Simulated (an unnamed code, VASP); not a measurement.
# C in VASP and in the unnamed code

```
C
1.0
     3.57155    0.00000   -3.57155
     0.00000    3.57155   -3.57155
     3.57155    3.57155    0.00000
C
15
Direct
  0.25000 0.25000 0.25000
  0.25000 0.75000 0.75000
  0.25000 0.75000 0.25000
  0.75000 0.25000 0.75000
  0.75000 0.25000 0.25000
  0.75000 0.75000 0.75000
  0.75000 0.75000 0.25000
  0.12500 0.12500 0.12500
  0.12500 0.12500 0.62500
  0.12500 0.62500 0.12500
  0.18750 0.43750 0.68750
  0.62500 0.12500 0.12500
  0.62500 0.12500 0.62500
  0.62500 0.62500 0.12500
  0.62500 0.62500 0.62500
```

Change from the starting cell: C vacancy; atom 11 moved 0.500 of the way to it and +0.000 Å across, host rigid.

Alike in both runs: task single point; functional PBE; k mesh 6 × 6 × 6; occupations gaussian, width 0.05 eV; no spin polarisation.

```csv
,VASP,unnamed code
version,VASP 6.6.1,unnamed code
potentials or method,"VASP PAW PBE potentials, release 64 (C)","scalar-relativistic, plane waves, PAW"
plane-wave cutoff (eV),520,420
valence electrons in the cell,60,60
```

|  | VASP | unnamed code | unnamed code less VASP |
| --- | --- | --- | --- |
| gap on the k mesh at the Fermi level (eV) | none | none | - |
| pressure (GPa) | -11.1 | -12.0 | -0.89 |
| traceless stress, the component that is largest in VASP (GPa) | 15.56 | 15.59 | +0.028 |
| rms of the force components (eV/Å) | 1.158 | 1.166 | +0.0079 |

Atom by atom the forces differ by 0.009 eV/Å (rms over components). A gap of «none» marks a metal or a gap that the smearing closes. With one functional, cell and mesh, what is left measures potentials, basis and numerics.

Cost of the runs:

|  | VASP | unnamed code |
| --- | --- | --- |
| wall time | not given | 1.7 s |
| run on | 1 core | 4 threads |
| processor | Intel Xeon 8259CL | Intel Xeon Platinum 8488C (Sapphire Rapids) |
| launch command | `mpirun -np 1 vasp_std > vasp.out` | `dft run input.yaml --threads 4 --pin off --max-ram 8192MiB --backend cpu --events-out ev --progress --plain --runs-dir out` |

Each time is that of a single run on a shared host, so it is rough. A run may also have computed things that aren't shown. The unnamed code was a development build. These times show the scale of the cost.
